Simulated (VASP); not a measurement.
# Zr (P6_3/mmc) in VASP: single point with PBEsol+D4

Aim: the single point of Zr with PBEsol+D4.

Everything below comes from runs of VASP 6.6.1. Logs are shortened: lines on timing, memory, paths and dates and some standing lists are left out, and cuts for length are marked.

### 1 The cell of the first run

The structure is hexagonal, space group P6_3/mmc (No. 194). Conventional cell: a = 3.173 Å, b = 3.173 Å, c = 5.107 Å, α = 90.00°, β = 90.00°, γ = 120.00°. Within 4.1 Å of Zr (site symmetry -6m2) lie 12 Zr at 3.14 to 3.17 Å.

### 2 Single point, PBEsol+D4

The input, INCAR:

```
SYSTEM = Zr
ALGO = Normal
EDIFF = 1E-6
ENCUT = 500
GGA = PS
GGA_COMPAT = .FALSE.
ISIF = 2
ISMEAR = 0
IVDW = 13
LASPH = .TRUE.
LCHARG = .TRUE.
LELF = .TRUE.
LREAL = .FALSE.
LVHAR = .TRUE.
LWAVE = .FALSE.
NBANDS = 19
NELM = 120
PREC = Accurate
SIGMA = 0.1
```

The input, KPOINTS:

```
k-points
0
G
  15 15 8
  0 0 0
```

The input, POSCAR:

```
Zr
1.0
    3.1732991041      0.0000000000      0.0000000000
   -1.5866495520      2.7481576379      0.0000000000
    0.0000000000      0.0000000000      5.1073712557
Zr
2
Direct
    0.3333333333      0.6666666667      0.2500000000
    0.6666666667      0.3333333333      0.7500000000
```

Potentials or basis: VASP PAW PBE potentials, release 64 (Zr_sv).

On the command line:

```
$ cat potpaw_PBE.64/Zr_sv/POTCAR > POTCAR
$ mpirun -np 1 vasp_std > vasp.out
```

OUTCAR:

```text
SYSTEM = Zr
   EDIFF = 1E-6
   ENCUT = 500
   GGA = PS
   ISIF = 2
   ISMEAR = 0
   IVDW = 13
   LASPH = .TRUE.
   LREAL = .FALSE.
   NELM = 120
   PREC = Accurate

 ion  position               nearest neighbor table
   1  0.333  0.667  0.250-   2 3.14   2 3.14   2 3.14   2 3.14   2 3.14   2 3.14
   2  0.667  0.333  0.750-   1 3.14   1 3.14   1 3.14   1 3.14   1 3.14   1 3.14

  LATTYP: Found a hexagonal cell.
 ALAT       =     3.1732991041
 C/A-ratio  =     1.6094830926

  Lattice vectors:

 A1 = (   3.1732991041,   0.0000000000,   0.0000000000)
 A2 = (  -1.5866495520,   2.7481576379,   0.0000000000)
 A3 = (   0.0000000000,   0.0000000000,   5.1073712557)

Analysis of symmetry for initial positions (statically):
=====================================================================
 Subroutine PRICEL returns:
 Original cell was already a primitive cell.

 Routine SETGRP: Setting up the symmetry group for a
 hexagonal supercell.

 Subroutine GETGRP returns: Found 24 space group operations
 (whereof 12 operations were pure point group operations)
 out of a pool of 24 trial point group operations.

The static configuration has the point symmetry D_3d.
 The point group associated with its full space group is D_6h.

Analysis of symmetry for dynamics (positions and initial velocities):
=====================================================================
 Subroutine PRICEL returns:
 Original cell was already a primitive cell.

 Routine SETGRP: Setting up the symmetry group for a
 hexagonal supercell.

 Subroutine GETGRP returns: Found 24 space group operations
 (whereof 12 operations were pure point group operations)
 out of a pool of 24 trial point group operations.

The dynamic configuration has the point symmetry D_3d.
 The point group associated with its full space group is D_6h.

 Subroutine INISYM returns: Found 24 space group operations
 (whereof 12 operations are pure point group operations),
 and found     1 'primitive' translations

----------------------------------------------------------------------------------------

                                     Primitive cell

  volume of cell :      44.5400

  direct lattice vectors                    reciprocal lattice vectors
     3.173299104  0.000000000  0.000000000     0.315129450  0.181940073  0.000000000
    -1.586649552  2.748157638  0.000000000     0.000000000  0.363880145  0.000000000
     0.000000000  0.000000000  5.107371256     0.000000000  0.000000000  0.195795440

  length of vectors
     3.173299104  3.173299104  5.107371256     0.363880145  0.363880145  0.195795440

  position of ions in fractional coordinates (direct lattice)
     0.333333333  0.666666667  0.250000000
     0.666666667  0.333333333  0.750000000

  ion indices of the primitive-cell ions
   primitive index   ion index
                 1           1
                 2           2

----------------------------------------------------------------------------------------

 KPOINTS: k-points

Automatic generation of k-mesh.
 Grid dimensions read from file:
 generate k-points for:   15   15    8

 Generating k-lattice:

  Cartesian coordinates                     Fractional coordinates (reciprocal lattice)
     0.021008630  0.012129338  0.000000000     0.066666667 -0.000000000  0.000000000
     0.000000000  0.024258676  0.000000000     0.000000000  0.066666667  0.000000000
     0.000000000  0.000000000  0.024474430     0.000000000  0.000000000  0.125000000

  Length of vectors
     0.024258676  0.024258676  0.024474430

  Shift w.r.t. Gamma in fractional coordinates (k-lattice)
     0.000000000  0.000000000  0.000000000

 Subroutine IBZKPT returns following result:
 ===========================================

 Found    135 irreducible k-points:

 Following reciprocal coordinates:
            Coordinates               Weight
  0.000000  0.000000  0.000000      1.000000
  0.066667 -0.000000  0.000000      6.000000
  0.133333  0.000000  0.000000      6.000000
  0.200000 -0.000000  0.000000      6.000000
  0.266667  0.000000  0.000000      6.000000
  0.333333  0.000000  0.000000      6.000000
[... 16 lines left out ...]
  0.333333  0.200000  0.000000     12.000000
  0.400000  0.200000  0.000000      6.000000
 [... further k-points ...]
   k-points           NKPTS =    135   k-points in BZ     NKDIM =    135   number of bands    NBANDS=     19
   number of dos      NEDOS =    301   number of ions     NIONS =      2
   total plane-waves  NPLWV =  23040
   dimension x,y,z NGX =    24 NGY =   24 NGZ =   40
   dimension x,y,z NGXF=    48 NGYF=   48 NGZF=   80
   ions per type =               2
   NGX,Y,Z   is equivalent  to a cutoff of  12.57, 12.57, 13.02 a.u.
   NGXF,Y,Z  is equivalent  to a cutoff of  25.15, 25.15, 26.04 a.u.
 SYSTEM =  Zr
   PREC   = accura    normal or accurate (medium, high low for compatibility)
   ISTART =      0    job   : 0-new  1-cont  2-samecut
   ICHARG =      2    charge: 1-file 2-atom 10-const
   ISPIN  =      1    spin polarized calculation?
   LNONCOLLINEAR =      F non collinear calculations
   LSORBIT =      F    spin-orbit coupling
   LASPH  =      T    aspherical Exc in radial PAW
   ENCUT  =  500.0 eV  36.75 Ry    6.06 a.u.   5.79  5.79  9.31*2*pi/ulx,y,z
   NELM   =    120;   NELMIN=  2; NELMDL= -5     # of ELM steps
   EDIFF  = 0.1E-05   stopping-criterion for ELM
   LREAL  =      F    real-space projection
   EDIFFG = 0.1E-04   stopping-criterion for IOM
   NSW    =      0    number of steps for IOM
   IBRION =     -1    ionic relax: 0-MD 1-quasi-New 2-CG
   NFREE  =      0    steps in history (QN), initial steepest desc. (CG)
   ISIF   =      2    stress and relaxation
   ISYM   =      2    0-nonsym 1-usesym 2-fastsym
   POTIM  = 0.5000    time-step for ionic-motion
   TEBEG  =    0.0;   TEEND  =   0.0 temperature during run
   PSTRESS=    0.0 pullay stress
   NELECT =      24.0000    total number of electrons
   NUPDOWN=      -1.0000    fix difference up-down
   EMIN   =  10.00;   EMAX   =-10.00  energy-range for DOS
   EFERMI =   0.00;   METHOD = LEGACY
   ISMEAR =     0;   SIGMA  =   0.10  broadening in eV -4-tet -1-fermi 0-gaus
   EFERMI_NEDOS =   21; number of points for ismear=-14 and -15
   IALGO  =     38    algorithm
   IMIX   =      4    mixing-type and parameters
     AMIX     =   0.40;   BMIX     =  1.00
     AMIX_MAG =   1.60;   BMIX_MAG =  1.00
  volume/ion in A,a.u.               =      22.27       150.29
  Fermi-wavevector in a.u.,A,eV,Ry     =   1.332177  2.517449 24.146194  1.774695
  Thomas-Fermi vector in A             =   2.461132
   LORBIT       =      0    0 simple, 1 ext, 2 COOP (PROOUT), +10 PAW based schemes
   GGA     = PS    functional components
   LHFCALC =     F    Hartree Fock is set to
   AEXX    =    0.0000 exact exchange contribution
   IVDW    =    13    specifies the selected vdW correction
   LEPSILON=     F    determine dielectric tensor
   LRPA    =     F    only Hartree local field effects (RPA)
 non-spin polarized calculation
 Gauss-broadening in eV      SIGMA  =   0.10
  energy-cutoff  :      500.00
  volume of cell :       44.54
 maximum number of plane-waves:      1152
 NGX is ok and might be reduce to    24

 number of electron      24.0000000 magnetization

 Free energy of the ion-electron system (eV)
  ---------------------------------------------------
  ext. energy  EPLUGINS =         0.00000000
  ---------------------------------------------------
  free energy    TOTEN  =       -18.16628053 eV

  energy without entropy =      -18.15603715  energy(sigma->0) =      -18.16115884

 E-fermi :   9.3832     XC(G=0): -11.4069

 val. band max:        9.3810066446   @ k =   0.2000   0.1333   0.3750
 cond. band min:       9.3938417309   @ k =   0.3333   0.3333   0.5000
 fundamental gap:      0.0128350863
 Fermi energy:         9.3832437779

 k-point     1 :       0.0000    0.0000    0.0000
  band No.  band energies     occupation
      1     -39.2826      2.00000
      2     -39.1022      2.00000
      3     -17.9085      2.00000
      4     -16.8995      2.00000
      5     -16.8995      2.00000
      6     -16.7604      2.00000
[... 11 lines left out ...]
     18      11.6570      0.00000
     19      14.0385      0.00000

 k-point     2 :       0.0667   -0.0000    0.0000
  band No.  band energies     occupation
      1     -39.2763      2.00000
      2     -39.0994      2.00000
      3     -17.8927      2.00000
      4     -16.9362      2.00000
      5     -16.9113      2.00000
      6     -16.7829      2.00000
[... 11 lines left out ...]
     18      11.5373      0.00000
     19      14.1272      0.00000

 k-point     3 :       0.1333    0.0000    0.0000
  band No.  band energies     occupation
      1     -39.2584      2.00000
      2     -39.0916      2.00000
      3     -17.8467      2.00000
      4     -17.0399      2.00000
      5     -16.9439      2.00000
      6     -16.8884      2.00000
[... 11 lines left out ...]
     18      11.4225      0.00000
     19      14.3299      0.00000

 k-point     4 :       0.2000   -0.0000    0.0000
  band No.  band energies     occupation
      1     -39.2312      2.00000
      2     -39.0807      2.00000
      3     -17.7745      2.00000
      4     -17.1920      2.00000
      5     -17.0384      2.00000
      6     -16.9899      2.00000
[... 407 lines left out ...]
     18      14.4563      0.00000
     19      15.2411      0.00000

 k-point    23 :       0.3333    0.2000    0.0000
  band No.  band energies     occupation
      1     -39.1057      2.00000
      2     -39.0571      2.00000
      3     -17.6224      2.00000
      4     -17.4646      2.00000
      5     -17.3716      2.00000
      6     -17.2669      2.00000
[... 11 lines left out ...]
     18      14.4276      0.00000
     19      15.9820      0.00000

 k-point    24 :       0.4000    0.2000    0.0000
  band No.  band energies     occupation
      1     -39.0959      2.00000
      2     -39.0593      2.00000
      3     -17.6476      2.00000
      4     -17.4598      2.00000
      5     -17.3292      2.00000
      6     -17.3021      2.00000
[... 11 lines left out ...]
     18      14.4169      0.00000
     19      16.1832      0.00000

 [... further k-points ...]

------------------------ aborting loop because EDIFF is reached ----------------------------------------

  DFT-D4 for vdW energy calculation

  Edisp (eV):   -0.25062

  FORCE on cell =-STRESS in cart. coord.  units (eV):
  Direction    XX          YY          ZZ          XY          YZ          ZX
  --------------------------------------------------------------------------------------
  -------------------------------------------------------------------------------------
  Total       0.01195     0.01195     0.01144     0.00000    -0.00000     0.00000
  in kB       0.42969     0.42969     0.41169     0.00000    -0.00000     0.00000
  external pressure =        0.42 kB  Pullay stress =        0.00 kB

 VOLUME and BASIS-vectors are now :
 -----------------------------------------------------------------------------
  energy-cutoff  :      500.00
  volume of cell :       44.54
      direct lattice vectors                 reciprocal lattice vectors
     3.173299104  0.000000000  0.000000000     0.315129450  0.181940073  0.000000000
    -1.586649552  2.748157638  0.000000000     0.000000000  0.363880145  0.000000000
     0.000000000  0.000000000  5.107371256     0.000000000  0.000000000  0.195795440

 POSITION                                       TOTAL-FORCE (eV/Angst)
 -----------------------------------------------------------------------------------
     -0.00000      1.83211      1.27684         0.000000     -0.000000      0.000000
      1.58665      0.91605      3.83053        -0.000000      0.000000      0.000000
 -----------------------------------------------------------------------------------
    total drift:                               -0.000000      0.000000     -0.000000

  FREE ENERGIE OF THE ION-ELECTRON SYSTEM (eV)
  ---------------------------------------------------
  free  energy   TOTEN  =       -18.4169041653 eV

  energy  without entropy=      -18.4066607874  energy(sigma->0) =      -18.41178248
```

It took 68 s on 1 thread of Intel Xeon (Emerald Rapids), shared host; peak memory 0.22 GiB.

Results:

```yaml
Free_energy: -18.4169 eV
Pressure: 0.0 GPa
Band_gap_on_the_k_mesh: zero (bands 12 and 13 overlap by 1.33 eV)
Dispersion_energy_per_atom: -0.125 eV
```

Caveat: the PAW data sets were made with another functional, which shifts forces and pressure a little.
